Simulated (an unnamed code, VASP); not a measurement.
## One calculation of CsI, two programs

POSCAR

```
CsI
1.0
    4.3840320000      0.0000000000      0.0000000000
    0.0000000000      4.3840320000      0.0000000000
    0.0000000000      0.0000000000      4.2013640000
Cs I
1 1
Direct
    0.0000000000      0.0000000000      0.0000000000
    0.5000000000      0.5000000000      0.5000000000
```

Contents of INCAR.step1:

```
PREC     = Accurate       # precision mode
ENCUT    = 520            # plane-wave cutoff, eV
ISMEAR   = 0              # smearing method
SIGMA    = 0.05           # smearing width, eV
LREAL    = False          # projectors in reciprocal space
LASPH    = True           # aspherical terms in the spheres
NELM     = 80             # most SCF steps
NBANDS   = 15             # bands
GGA      = PE             # functional
ALGO     = Normal         # electronic algorithm
EDIFF    = 1E-4           # SCF threshold, eV
LWAVE    = True           # write WAVECAR
LCHARG   = False          # write CHGCAR
```

File INCAR.step2:

```
PREC     = Accurate       # precision mode
ENCUT    = 520            # plane-wave cutoff, eV
EDIFF    = 1E-6           # SCF threshold, eV
ISMEAR   = 0              # smearing method
SIGMA    = 0.05           # smearing width, eV
LREAL    = False          # projectors in reciprocal space
LASPH    = True           # aspherical terms in the spheres
NELM     = 80             # most SCF steps
ALGO     = Normal         # electronic algorithm
ISIF     = 2              # what is computed and relaxed
LWAVE    = False          # write WAVECAR
LCHARG   = False          # write CHGCAR
METAGGA  = R2SCAN         # meta-GGA
LMIXTAU  = True         
NBANDS   = 15             # bands
ISTART   = 1
```

File KPOINTS:

```
Automatic mesh
0
Gamma
  6 6 6
```

Input for the unnamed code:

```yaml
crystal:
  lattice:
    - [4.384032, 0.0, 0.0]
    - [0.0, 4.384032, 0.0]
    - [0.0, 0.0, 4.201364]
  atoms:
    - { symbol: Cs, position: [0.0, 0.0, 0.0] }
    - { symbol: I, position: [0.5, 0.5, 0.5] }
basis:
  ecutwfc: 500
kpoints:
  mp_grid: { grid: [6, 6, 6] }
hamiltonian:
  xc: r2scan
scf:
  occupations: { method: gaussian, width: 0.05 }
output:
  forces: true
  stress: true
  eigenvalues: true
  write_density: true
  write_potential: true
  elf: true
  volumetric_format: npy
```

Change from the starting cell: strain -0.040 along x and y, -0.080 along z, atoms carried along.

Alike in both runs: task single point; functional r2SCAN; k mesh 6 × 6 × 6; occupations gaussian, width 0.05 eV; no spin polarisation.

|  | VASP | unnamed code |
| --- | --- | --- |
| version | VASP 6.6.1 | unnamed code |
| potentials or method | VASP PAW PBE potentials, release 64 (Cs_sv, I) | scalar-relativistic, plane waves, PAW |
| plane-wave cutoff (eV) | 520 | 500 |
| valence electrons in the cell | 16 | 26 |

The unnamed code gave:

- gap on the k mesh at the Fermi level (eV): 4.07
- least direct gap on the mesh (eV): 4.11
- pressure (GPa): 3.9
- traceless stress, the component that is largest in VASP (GPa): 0.62

Task: Which values does VASP return?

Result: gap on the k mesh at the Fermi level (eV): 4.05; least direct gap on the mesh (eV): 4.09; pressure (GPa): 4.0; traceless stress, the component that is largest in VASP (GPa): 0.62.

VASP's potentials were made for PBE, not for r2SCAN. With one functional, cell and mesh, what is left measures potentials, basis and numerics. VASP's potentials hold 16 valence electrons a cell and the unnamed code's 26, so a difference there can come from the potentials and not from the codes.

Neither program's run includes spin-orbit coupling.

Run times:

- unnamed code: 11 s of wall time on 1 thread of an Arm Neoverse V1, started by `dft run input.yaml --threads 1 --pin off --max-ram 2560MiB --backend cpu --events-out ev --progress --plain --runs-dir out`.

Each time is that of a single run on a host shared with other jobs, which can slow it. A time includes anything else that the run computed. The unnamed code was a development build. These times show the scale of the cost.
